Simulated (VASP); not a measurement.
# MoS2 in VASP: further runs, part 2 of 2

VASP 6.6.1.

## 3. Single point, r2SCAN

File POSCAR:

```
MoS2
1.0
    3.1505197744      0.0000000000      0.0000000000
   -1.5752598872      2.7284301597      0.0000000000
    0.0000000000      0.0000000000     68.5325736529
S Mo
8 4
Direct
    0.3333333333      0.6666666667      0.3446932322
    0.3333333333      0.6666666667      0.3904278144
    0.6666666667      0.3333333333      0.4330415623
    0.6666666667      0.3333333333      0.4787283601
    0.3333333333      0.6666666667      0.5212716399
    0.3333333333      0.6666666667      0.5669584377
    0.6666666667      0.3333333333      0.6095721856
    0.6666666667      0.3333333333      0.6553067678
    0.6666666667      0.3333333333      0.3675722192
    0.3333333333      0.6666666667      0.4558852580
    0.6666666667      0.3333333333      0.5441147420
    0.3333333333      0.6666666667      0.6324277808
```

File INCAR.step1:

```
SYSTEM = MoS2
PREC     = Accurate       ! precision mode
ENCUT    = 520            ! plane-wave cutoff, eV
ISMEAR   = 0              ! smearing method
SIGMA    = 0.02           ! smearing width, eV
LREAL    = .False.        ! projectors in reciprocal space
LASPH    = .True.         ! aspherical terms in the spheres
NELM     = 100            ! most SCF steps
LDIPOL   = .True.       
IDIPOL   = 3            
DIPOL    = 0.5 0.5 0.500
NBANDS   = 64             ! bands
GGA      = PE             ! functional
ALGO     = Normal         ! electronic algorithm
EDIFF    = 1E-4           ! SCF threshold, eV
LWAVE    = .True.         ! write WAVECAR
LCHARG   = .False.        ! write CHGCAR
KPAR     = 4
```

File INCAR.step2:

```
SYSTEM = MoS2
PREC     = Accurate       ! precision mode
ENCUT    = 520            ! plane-wave cutoff, eV
EDIFF    = 1E-6           ! SCF threshold, eV
ISMEAR   = 0              ! smearing method
SIGMA    = 0.02           ! smearing width, eV
LREAL    = .False.        ! projectors in reciprocal space
LASPH    = .True.         ! aspherical terms in the spheres
NELM     = 100            ! most SCF steps
ALGO     = Normal         ! electronic algorithm
ISIF     = 2              ! what is computed and relaxed
LWAVE    = .False.        ! write WAVECAR
LCHARG   = .False.        ! write CHGCAR
LDIPOL   = .True.       
IDIPOL   = 3            
DIPOL    = 0.5 0.5 0.500
METAGGA  = R2SCAN         ! meta-GGA
LMIXTAU  = .True.       
NBANDS   = 64             ! bands
ISTART   = 1            
KPAR     = 4
```

File KPOINTS:

```
Automatic mesh
0
Gamma
  12 12 1
  0 0 0
```

Potentials or basis: VASP PAW PBE potentials, release 64 (S, Mo_sv).

The run is started by

```sh
cat potpaw_PBE.64/S/POTCAR potpaw_PBE.64/Mo_sv/POTCAR > POTCAR
cp INCAR.step1 INCAR
mpirun -np 4 vasp_std > vasp.out
cp INCAR.step2 INCAR
mpirun -np 4 vasp_std > vasp.out
```

OUTCAR:

```text
SYSTEM = MoS2
   PREC = Accurate
   ENCUT = 520
   EDIFF = 1E-6
   ISMEAR = 0
   LREAL = .False.
   LASPH = .True.
   NELM = 100
   ISIF = 2
   METAGGA = R2SCAN
   ISTART = 1

 ion  position               nearest neighbor table
   1  0.333  0.667  0.345-   9 2.40   9 2.40   9 2.40
   2  0.333  0.667  0.390-   9 2.40   9 2.40   9 2.40
   3  0.667  0.333  0.433-  10 2.40  10 2.40  10 2.40
   4  0.667  0.333  0.479-  10 2.40  10 2.40  10 2.40
   5  0.333  0.667  0.521-  11 2.40  11 2.40  11 2.40
   6  0.333  0.667  0.567-  11 2.40  11 2.40  11 2.40
   7  0.667  0.333  0.610-  12 2.40  12 2.40  12 2.40
   8  0.667  0.333  0.655-  12 2.40  12 2.40  12 2.40
   9  0.667  0.333  0.368-   2 2.40   2 2.40   2 2.40   1 2.40   1 2.40   1 2.40
  10  0.333  0.667  0.456-   4 2.40   4 2.40   4 2.40   3 2.40   3 2.40   3 2.40
  11  0.667  0.333  0.544-   5 2.40   5 2.40   5 2.40   6 2.40   6 2.40   6 2.40
  12  0.333  0.667  0.632-   7 2.40   7 2.40   7 2.40   8 2.40   8 2.40   8 2.40

  LATTYP: Found a hexagonal cell.
 ALAT       =     3.1505197744
 C/A-ratio  =    21.7527832105

  Lattice vectors:

 A1 = (   3.1505197744,   0.0000000000,   0.0000000000)
 A2 = (  -1.5752598872,   2.7284301597,   0.0000000000)
 A3 = (   0.0000000000,   0.0000000000,  68.5325736529)

Analysis of symmetry for initial positions (statically):
=====================================================================
 Subroutine PRICEL returns:
 Original cell was already a primitive cell.

 Routine SETGRP: Setting up the symmetry group for a
 hexagonal supercell.

 Subroutine GETGRP returns: Found 12 space group operations
 (whereof 12 operations were pure point group operations)
 out of a pool of 24 trial point group operations.

The static configuration has the point symmetry D_3d.

[... 158 lines left out ...]
 Gauss-broadening in eV      SIGMA  =   0.02
  energy-cutoff  :      520.00
  volume of cell :      589.10
 maximum number of plane-waves:     15948
 NGX is ok and might be reduce to    24

 number of electron     103.9999996 magnetization

 dipolmoment           0.000000      0.000000      0.000000 electrons x Angstroem

 Free energy of the ion-electron system (eV)
  ---------------------------------------------------
  ext. energy  EPLUGINS =         0.00000000
  ---------------------------------------------------
  free energy    TOTEN  =      -179.97033585 eV

  energy without entropy =     -179.97033585  energy(sigma->0) =     -179.97033585

 E-fermi :  -0.5263     XC(G=0):  -4.2428

 val. band max:       -0.7646621437   @ k =   0.0000   0.0000   0.0000
 cond. band min:       0.2784216817   @ k =   0.1667   0.1667   0.0000
 fundamental gap:      1.0430838254
 Fermi energy:        -0.5263004691

 k-point     1 :       0.0000    0.0000    0.0000
  band No.  band energies     occupation
      1     -64.2250      2.00000
      2     -64.2250      2.00000
      3     -64.2230      2.00000
      4     -64.2230      2.00000
      5     -37.6599      2.00000
      6     -37.6598      2.00000
[... 1262 lines left out ...]
     63       2.3675      0.00000
     64       2.3675      0.00000

------------------------ aborting loop because EDIFF is reached ----------------------------------------

 vacuum level on the upper side and lower side of the slab       (xc-potential included)         0.002         0.002

  FORCE on cell =-STRESS in cart. coord.  units (eV):
  Direction    XX          YY          ZZ          XY          YZ          ZX
  --------------------------------------------------------------------------------------
  -------------------------------------------------------------------------------------
  Total        4.3518009      4.3518009      1.4546233      0.0000000      0.0000000     -0.0000000
  in kB       11.8355245     11.8355245      3.9561161      0.0000000      0.0000000     -0.0000000
  external PRESSURE =       9.2090551 kB  Pullay stress =       0.0000000 kB

 VOLUME and BASIS-vectors are now :
 -----------------------------------------------------------------------------
  energy-cutoff  :      520.00
  volume of cell :      589.10
      direct lattice vectors                 reciprocal lattice vectors
     3.150519774  0.000000000  0.000000000     0.317407943  0.183255561  0.000000000
    -1.575259887  2.728430160  0.000000000     0.000000000  0.366511122  0.000000000
     0.000000000  0.000000000 68.532573653     0.000000000  0.000000000  0.014591601

 POSITION                                       TOTAL-FORCE (eV/Angst)
 -----------------------------------------------------------------------------------
     -0.00000      1.81895     23.62271        -0.000000     -0.000000      0.089939
     -0.00000      1.81895     26.75702         0.000000      0.000000     -0.209164
      1.57526      0.90948     29.67745        -0.000000      0.000000      0.191651
      1.57526      0.90948     32.80849        -0.000000     -0.000000     -0.194794
     -0.00000      1.81895     35.72409        -0.000000      0.000000      0.194794
     -0.00000      1.81895     38.85512         0.000000     -0.000000     -0.191651
      1.57526      0.90948     41.77555        -0.000000      0.000000      0.209164
      1.57526      0.90948     44.90986         0.000000      0.000000     -0.089939
      1.57526      0.90948     25.19067        -0.000000      0.000000     -0.081799
     -0.00000      1.81895     31.24299         0.000000     -0.000000     -0.001704
      1.57526      0.90948     37.28958        -0.000000      0.000000      0.001704
     -0.00000      1.81895     43.34190         0.000000     -0.000000      0.081799
 -----------------------------------------------------------------------------------
    total drift:                                0.000000     -0.000000      0.000000

  FREE ENERGIE OF THE ION-ELECTRON SYSTEM (eV)
  ---------------------------------------------------
  free  energy   TOTEN  =      -179.9703358522 eV

  energy  without entropy=     -179.9703358522  energy(sigma->0) =     -179.97033585

 vacuum level on the upper side and lower side of the slab         4.657         4.657
```

OUTCAR.step1:

```text
SYSTEM = MoS2
   PREC = Accurate
   ENCUT = 520
   ISMEAR = 0
   LREAL = .False.
   LASPH = .True.
   NELM = 100
   GGA = PE
[... 1530 lines left out ...]
      1.57526      0.90948     37.28958         0.000000     -0.000000      0.000907
     -0.00000      1.81895     43.34190        -0.000000      0.000000      0.082232
 -----------------------------------------------------------------------------------
    total drift:                                0.000000     -0.000000      0.000000

  FREE ENERGIE OF THE ION-ELECTRON SYSTEM (eV)
  ---------------------------------------------------
  free  energy   TOTEN  =       -87.1661162068 eV

  energy  without entropy=      -87.1661162068  energy(sigma->0) =      -87.16611621

 vacuum level on the upper side and lower side of the slab         4.472         4.472
```

OSZICAR.step1:

```text
N       E                     dE             d eps       ncg     rms          rms(c)
DAV:   1     0.927862372223E+03    0.92786E+03   -0.53512E+04  3096   0.134E+03
DAV:   2    -0.124573516972E+02   -0.94032E+03   -0.92043E+03  3192   0.323E+02
DAV:   3    -0.899255198139E+02   -0.77468E+02   -0.76219E+02  2800   0.848E+01
DAV:   4    -0.928867767481E+02   -0.29613E+01   -0.29403E+01  3272   0.160E+01
DAV:   5    -0.929664984695E+02   -0.79722E-01   -0.79495E-01  3256   0.253E+00    0.491E+01
DAV:   6    -0.886648280118E+02    0.43017E+01   -0.38029E+01  2720   0.244E+01    0.187E+01
DAV:   7    -0.880832538220E+02    0.58157E+00   -0.18726E+01  2696   0.167E+01    0.119E+01
DAV:   8    -0.871553089280E+02    0.92794E+00   -0.36745E+00  2880   0.788E+00    0.428E+00
DAV:   9    -0.872065953139E+02   -0.51286E-01   -0.48855E-01  3232   0.226E+00    0.238E+00
DAV:  10    -0.871663194592E+02    0.40276E-01   -0.18042E-01  2840   0.176E+00    0.573E-01
DAV:  11    -0.871666439631E+02   -0.32450E-03   -0.11623E-02  3144   0.408E-01    0.326E-01
DAV:  12    -0.871661781050E+02    0.46586E-03   -0.12152E-03  2632   0.143E-01    0.181E-01
DAV:  13    -0.871661162068E+02    0.61898E-04   -0.15490E-04  1984   0.483E-02
   1 F= -.87166116E+02 E0= -.87166116E+02  d E =-.273334E-74
```

Run time: 66 min. Hardware: 4 MPI ranks of AMD EPYC 9755, shared host; peak memory 1 GiB.

Results:

- Free energy: -179.9703 eV
- Largest force: 0.209 eV/Å
- Band gap on the k mesh: 1.04 eV (least direct gap 1.83 eV)

Forces on the atoms (eV/Å):
```
S    0.000  0.000  0.090
S    0.000  0.000 -0.209
S    0.000  0.000  0.192
S    0.000  0.000 -0.195
S    0.000  0.000  0.195
S    0.000  0.000 -0.192
S    0.000  0.000  0.209
S    0.000  0.000 -0.090
Mo   0.000  0.000 -0.082
Mo   0.000  0.000 -0.002
Mo   0.000  0.000  0.002
Mo   0.000  0.000  0.082
```

Caveat: the PAW data sets were made with another functional, which shifts forces and pressure a little.
